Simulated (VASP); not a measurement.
A run of VASP 6.6.1 is set up as follows.

The input INCAR:

```
SYSTEM = NiO
PREC = Accurate
ENCUT = 600
EDIFF = 1E-6
ISMEAR = 0
SIGMA = 0.05
LREAL = .FALSE.
LASPH = .TRUE.
NELM = 200
ALGO = Normal
ISIF = 2
LWAVE = .FALSE.
LCHARG = .FALSE.
ISPIN = 2
MAGMOM = 1.85 -1.85 0 0
LORBIT = 11
LMAXMIX = 4
LDAU = .TRUE.
LDAUTYPE = 2
LDAUL = 2 -1
LDAUU = 6.2 0
LDAUJ = 0 0
LDAUPRINT = 1
GGA = PE
NBANDS = 28
GGA_COMPAT = .FALSE.
```

File KPOINTS:

```
regular mesh
0
G
  10 10 10
  0 0 0
```

The input POSCAR:

```
NiO
1.0
   -2.1228604664     -2.1228604664      4.2491414864
   -4.2491414864     -2.1228604664      2.1228604664
   -2.1228604664     -4.2491414864      2.1228604664
Ni O
2 2
Direct
    0.0000000000      0.0000000000      0.0000000000
    0.5000000000      0.5000000000      0.5000000000
    1.2499999993     -0.7500000007     -0.7500000007
    1.7500000007     -0.2499999993     -0.2499999993
```

Potentials or basis: VASP PAW PBE potentials, release 64 (Ni, O).

Command:

```bash
$ cat potpaw_PBE.64/Ni/POTCAR potpaw_PBE.64/O/POTCAR > POTCAR
$ mpirun -np 1 vasp_std > vasp.out
```

Predict the site moments.

Ni +1.76, -1.76; O +0.00 μB.

Estimate the net moment.

0.00 μB per cell.

Predict the band gap on the k mesh.

3.04 eV.

Eigenvalues of the final occupation matrices:
| site | spin | trace | eigenvalues |
| --- | --- | --- | --- |
| site 1 d | 1 | 4.99 | 0.98 0.98 0.98 1.02 1.02 |
| site 1 d | 2 | 3.23 | 0.14 0.14 0.98 0.98 0.98 |
| site 2 d | 1 | 3.23 | 0.14 0.14 0.98 0.98 0.98 |
| site 2 d | 2 | 4.99 | 0.98 0.98 0.98 1.02 1.02 |

Caveat: the cell stands under tension. A k mesh can miss the band edges.

Run time: the PBE+U single point behind this (4 atoms in its input) took 22 min of wall time on one MPI rank of virtual AMD Turin. The host was shared with other jobs, which can slow a run.
